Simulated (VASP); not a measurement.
# BaErO4 (F-43m) in VASP: a series of runs

Runs on BaErO4. Level: PBE. Tasks: single point.

Everything below comes from runs of VASP 6.6.1. Logs are shortened: lines on timing, memory, paths and dates and some standing lists are left out, and cuts for length are marked.

## (1) The cell of the first run

Symmetry: F-43m, No. 216, cubic system. The conventional cell has a = 6.725 Å, b = 6.725 Å, c = 6.725 Å, α = 90.00°, β = 90.00°, γ = 90.00°. Within 3.7 Å of Ba (site symmetry -43m) lie 12 O at 2.79 Å and 4 Er at 2.91 Å. Within 3.7 Å of Er (site symmetry -43m) lie 12 O at 2.78 Å and 4 Ba at 2.91 Å. Within 3.1 Å of O (site symmetry 3m) lie 6 O at 2.35 to 2.41 Å and 3 Er at 2.78 Å and 3 Ba at 2.79 Å.

## (2) Single point, PBE

File POSCAR:

```
BaErO4
1.0
    0.0000000000      3.3623043752      3.3623043752
    3.3623043752      0.0000000000      3.3623043752
    3.3623043752      3.3623043752      0.0000000000
Ba Er O
1 1 4
Direct
    0.7500000000      0.7500000000      0.7500000000
    0.0000000000      0.0000000000      0.0000000000
    0.3734178842      0.3734178842      0.3734178842
    0.8797463473      0.3734178842      0.3734178842
    0.3734178842      0.8797463473      0.3734178842
    0.3734178842      0.3734178842      0.8797463473
```

File INCAR.step1:

```
SYSTEM = BaErO4
ALGO     = Normal         ! electronic algorithm
EDIFF    = 1E-6           ! SCF threshold, eV
ENCUT    = 520            ! plane-wave cutoff, eV
GGA      = PE             ! functional
GGA_COMPAT= .False.      
ISIF     = 2              ! what is computed and relaxed
ISMEAR   = 0              ! smearing method
LASPH    = .True.         ! aspherical terms in the spheres
LCHARG   = .True.         ! write CHGCAR
LMAXMIX  = 6              ! l up to which the mixer works
LORBIT   = 11             ! projections on sites
LREAL    = .False.        ! projectors in reciprocal space
LWAVE    = .False.        ! write WAVECAR
NBANDS   = 30             ! bands
NEDOS    = 2001           ! points of the DOS
NELM     = 200            ! most SCF steps
PREC     = Accurate       ! precision mode
SIGMA    = 0.1            ! smearing width, eV
```

File KPOINTS.step1:

```
k-points
0
Gamma
  10 10 10
  0 0 0
```

File INCAR.step2:

```
SYSTEM = BaErO4
ALGO     = Normal         ! electronic algorithm
EDIFF    = 1E-6           ! SCF threshold, eV
ENCUT    = 520            ! plane-wave cutoff, eV
GGA      = PE             ! functional
GGA_COMPAT= .False.      
ICHARG   = 11             ! starting density
ISIF     = 2              ! what is computed and relaxed
ISMEAR   = -5             ! smearing method
LASPH    = .True.         ! aspherical terms in the spheres
LCHARG   = .False.        ! write CHGCAR
LMAXMIX  = 6              ! l up to which the mixer works
LORBIT   = 11             ! projections on sites
LREAL    = .False.        ! projectors in reciprocal space
LWAVE    = .False.        ! write WAVECAR
NBANDS   = 30             ! bands
NEDOS    = 1001           ! points of the DOS
NELM     = 200            ! most SCF steps
PREC     = Accurate       ! precision mode
SIGMA    = 0.1            ! smearing width, eV
```

File KPOINTS.step2:

```
k-points
0
Gamma
  15 15 15
  0 0 0
```

Potentials or basis: VASP PAW PBE potentials, release 64 (Ba_sv, Er_3, O), 4f in core.

Launch:

```bash
$ cat potpaw_PBE.64/Ba_sv/POTCAR potpaw_PBE.64/Er_3/POTCAR potpaw_PBE.64/O/POTCAR > POTCAR
$ cp INCAR.step1 INCAR
$ cp KPOINTS.step1 KPOINTS
$ mpirun -np 1 vasp_std > vasp.out
$ cp INCAR.step2 INCAR
$ cp KPOINTS.step2 KPOINTS
$ mpirun -np 1 vasp_std > vasp.out
```

OUTCAR:

```text
SYSTEM = BaErO4
   EDIFF = 1E-6
   ENCUT = 520
   GGA = PE
   ICHARG = 11
   ISIF = 2
   ISMEAR = -5
   LASPH = .True.
   LORBIT = 11
   LREAL = .False.
   NELM = 200
   PREC = Accurate

 ion  position               nearest neighbor table
   1  0.750  0.750  0.750-   5 2.79   6 2.79   4 2.79   6 2.79   4 2.79   5 2.79   3 2.79   3 2.79
                             3 2.79   4 2.79   5 2.79   6 2.79   2 2.91   2 2.91   2 2.91   2 2.91
   2  0.000  0.000  0.000-   4 2.78   5 2.78   6 2.78   3 2.78   3 2.78   3 2.78   4 2.78   4 2.78
                             6 2.78   5 2.78   5 2.78   6 2.78   1 2.91   1 2.91   1 2.91   1 2.91
   3  0.373  0.373  0.373-   2 2.78   2 2.78   2 2.78   1 2.79   1 2.79   1 2.79
   4  0.880  0.373  0.373-   2 2.78   2 2.78   2 2.78   1 2.79   1 2.79   1 2.79
   5  0.373  0.880  0.373-   2 2.78   2 2.78   2 2.78   1 2.79   1 2.79   1 2.79
   6  0.373  0.373  0.880-   2 2.78   2 2.78   2 2.78   1 2.79   1 2.79   1 2.79

  LATTYP: Found a face centered cubic cell.
 ALAT       =     6.7246087504

  Lattice vectors:

 A1 = (   0.0000000000,   3.3623043752,   3.3623043752)
 A2 = (   3.3623043752,   0.0000000000,   3.3623043752)
 A3 = (   3.3623043752,   3.3623043752,   0.0000000000)

Analysis of symmetry for initial positions (statically):
=====================================================================
 Subroutine PRICEL returns:
 Original cell was already a primitive cell.

 Routine SETGRP: Setting up the symmetry group for a
 face centered cubic supercell.

 Subroutine GETGRP returns: Found 24 space group operations
 (whereof 24 operations were pure point group operations)
 out of a pool of 48 trial point group operations.

The static configuration has the point symmetry T_d .

Analysis of symmetry for dynamics (positions and initial velocities):
=====================================================================
 Subroutine PRICEL returns:
 Original cell was already a primitive cell.

 Routine SETGRP: Setting up the symmetry group for a
 face centered cubic supercell.

 Subroutine GETGRP returns: Found 24 space group operations
 (whereof 24 operations were pure point group operations)
 out of a pool of 48 trial point group operations.

The dynamic configuration has the point symmetry T_d .

 Subroutine INISYM returns: Found 24 space group operations
 (whereof 24 operations are pure point group operations),
 and found     1 'primitive' translations

----------------------------------------------------------------------------------------

                                     Primitive cell

[... 116 lines left out ...]
   EFERMI_NEDOS =   21; number of points for ismear=-14 and -15
   IALGO  =     38    algorithm
   IMIX   =      4    mixing-type and parameters
     AMIX     =   0.40;   BMIX     =  1.00
     AMIX_MAG =   1.60;   BMIX_MAG =  1.00
  volume/ion in A,a.u.               =      12.67        85.50
  Fermi-wavevector in a.u.,A,eV,Ry     =   1.353892  2.558485 24.939792  1.833023
  Thomas-Fermi vector in A             =   2.481109
   LORBIT       =     11    0 simple, 1 ext, 2 COOP (PROOUT), +10 PAW based schemes
   GGA     = PE    functional components
   LHFCALC =     F    Hartree Fock is set to
   AEXX    =    0.0000 exact exchange contribution
   IVDW    =     0    specifies the selected vdW correction
   LEPSILON=     F    determine dielectric tensor
   LRPA    =     F    only Hartree local field effects (RPA)
 non-spin polarized calculation
 Fermi weights with tetrahedron method with Bloechl corrections
  energy-cutoff  :      520.00
  volume of cell :       76.02
 maximum number of plane-waves:      2085

 number of electron      43.0000008 magnetization

 Free energy of the ion-electron system (eV)
  ---------------------------------------------------
  ext. energy  EPLUGINS =         0.00000000
  ---------------------------------------------------
  free energy    TOTEN  =       -29.31533952 eV

  energy without entropy =      -29.31533952  energy(sigma->0) =      -29.31533952

 E-fermi :   4.7814     XC(G=0): -11.5518

 val. band max:        4.7807025837   @ k =   0.2000   0.1333   0.0667
 cond. band min:       4.7792544539   @ k =   0.4667   0.2667   0.0667
 fundamental gap:     -0.0014481299
 Fermi energy:         4.7814202150

 k-point     1 :       0.0000    0.0000    0.0000
  band No.  band energies     occupation
      1     -23.1150      2.00000
      2     -21.7869      2.00000
      3     -21.7869      2.00000
      4     -21.7869      2.00000
      5     -14.1163      2.00000
      6     -11.8218      2.00000
[... 781 lines left out ...]
     29       8.5918      0.00000
     30      11.3607      0.00000

 [... further k-points ...]

------------------------ aborting loop because EDIFF is reached ----------------------------------------

  FORCE on cell =-STRESS in cart. coord.  units (eV):
  Direction    XX          YY          ZZ          XY          YZ          ZX
  --------------------------------------------------------------------------------------
  -------------------------------------------------------------------------------------
  Total        0.8734560      0.8734560      0.8734560      0.0000000      0.0000000      0.0000000
  in kB       18.4081661     18.4081661     18.4081661      0.0000000      0.0000000      0.0000000
  external PRESSURE =      18.4081661 kB  Pullay stress =       0.0000000 kB

 VOLUME and BASIS-vectors are now :
 -----------------------------------------------------------------------------
  energy-cutoff  :      520.00
  volume of cell :       76.02
      direct lattice vectors                 reciprocal lattice vectors
     0.000000000  3.362304375  3.362304375    -0.148707536  0.148707536  0.148707536
     3.362304375  0.000000000  3.362304375     0.148707536 -0.148707536  0.148707536
     3.362304375  3.362304375  0.000000000     0.148707536  0.148707536 -0.148707536

 POSITION                                       TOTAL-FORCE (eV/Angst)
 -----------------------------------------------------------------------------------
      5.04346      5.04346      5.04346         0.000000     -0.000000      0.000000
      0.00000      0.00000      0.00000         0.000000     -0.000000      0.000000
      2.51109      2.51109      2.51109        -0.021734     -0.021734     -0.021734
      2.51109      4.21352      4.21352        -0.021734      0.021734      0.021734
      4.21352      2.51109      4.21352         0.021734     -0.021734      0.021734
      4.21352      4.21352      2.51109         0.021734      0.021734     -0.021734
 -----------------------------------------------------------------------------------
    total drift:                                0.000001      0.000001      0.000001

  FREE ENERGIE OF THE ION-ELECTRON SYSTEM (eV)
  ---------------------------------------------------
  free  energy   TOTEN  =       -29.3153395227 eV

  energy  without entropy=      -29.3153395227  energy(sigma->0) =      -29.31533952

 total charge

# of ion       s       p       d       tot
------------------------------------------
    1        2.020   5.580   0.564   8.165
    2        0.263   6.517   1.029   7.809
    3        1.607   3.198   0.000   4.805
    4        1.607   3.198   0.000   4.805
    5        1.607   3.198   0.000   4.805
    6        1.607   3.198   0.000   4.805
--------------------------------------------------
tot          8.712  24.891   1.593  35.196
```

OUTCAR.step1:

```text
SYSTEM = BaErO4
   EDIFF = 1E-6
   ENCUT = 520
   GGA = PE
   ISIF = 2
   ISMEAR = 0
   LASPH = .True.
   LORBIT = 11
   LREAL = .False.
   NELM = 200
[... 1033 lines left out ...]

  FREE ENERGIE OF THE ION-ELECTRON SYSTEM (eV)
  ---------------------------------------------------
  free  energy   TOTEN  =       -29.3291526576 eV

  energy  without entropy=      -29.3012211526  energy(sigma->0) =      -29.31518691

 total charge

# of ion       s       p       d       tot
------------------------------------------
    1        2.020   5.580   0.564   8.164
    2        0.263   6.517   1.029   7.809
    3        1.607   3.199   0.000   4.806
    4        1.607   3.199   0.000   4.806
    5        1.607   3.199   0.000   4.806
    6        1.607   3.199   0.000   4.806
--------------------------------------------------
tot          8.711  24.892   1.593  35.196
```

OSZICAR.step1:

```text
N       E                     dE             d eps       ncg     rms          rms(c)
DAV:   1     0.277088637080E+03    0.27709E+03   -0.21506E+04  4412   0.148E+03
DAV:   2    -0.131461093720E+02   -0.29023E+03   -0.27521E+03  4680   0.431E+02
DAV:   3    -0.323421439146E+02   -0.19196E+02   -0.18810E+02  4594   0.103E+02
DAV:   4    -0.329315033928E+02   -0.58936E+00   -0.58741E+00  4790   0.122E+01
DAV:   5    -0.329408353622E+02   -0.93320E-02   -0.92854E-02  3484   0.143E+00    0.176E+01
DAV:   6    -0.294815268232E+02    0.34593E+01   -0.11519E+01  4646   0.222E+01    0.141E+01
DAV:   7    -0.293705164921E+02    0.11101E+00   -0.82375E-01  4088   0.529E+00    0.838E+00
DAV:   8    -0.293298250034E+02    0.40691E-01   -0.21631E-01  4974   0.526E+00    0.899E-01
DAV:   9    -0.293295613658E+02    0.26364E-03   -0.99039E-03  4266   0.613E-01    0.351E-01
DAV:  10    -0.293291448196E+02    0.41655E-03   -0.26123E-03  4844   0.513E-01    0.707E-02
DAV:  11    -0.293291452313E+02   -0.41176E-06   -0.24817E-04  4300   0.129E-01    0.343E-02
DAV:  12    -0.293291546027E+02   -0.93713E-05   -0.43648E-05  4886   0.538E-02    0.868E-03
DAV:  13    -0.293291530853E+02    0.15173E-05   -0.30071E-06  3282   0.193E-02    0.607E-03
DAV:  14    -0.293291526576E+02    0.42775E-06   -0.16896E-06  2824   0.928E-03
   1 F= -.29329153E+02 E0= -.29315187E+02  d E =-.279315E-01
```

It took 1.8 min on 1 thread of Intel Xeon 6975P-C (Granite Rapids), shared host; peak memory 0.39 GiB.

Results:

| Property | Result |
| --- | --- |
| Valence electrons inside the program's atomic spheres | Ba 8.16; Er 7.81; O 4.80 |

Levels at points of the mesh, in eV from the Fermi level:
```csv
k point,band 18,band 19,band 20,band 21,band 22,band 23,band 24,band 25
"(0.00, 0.00, 0.00)",-0.65,-0.65,-0.65,0.48,0.48,0.48,2.36,2.36
```

Caveat: spin-orbit coupling is left out, which moves the levels of the heavy elements; the 4f electrons are frozen in the core, so they carry no moment and show no levels; an odd number of electrons without spin polarisation forces a metal; a magnetic or distorted state may lie lower; the run has no spin polarisation; tetrahedron occupations give inexact forces and stress in metals.

[end of part 1 of 2]
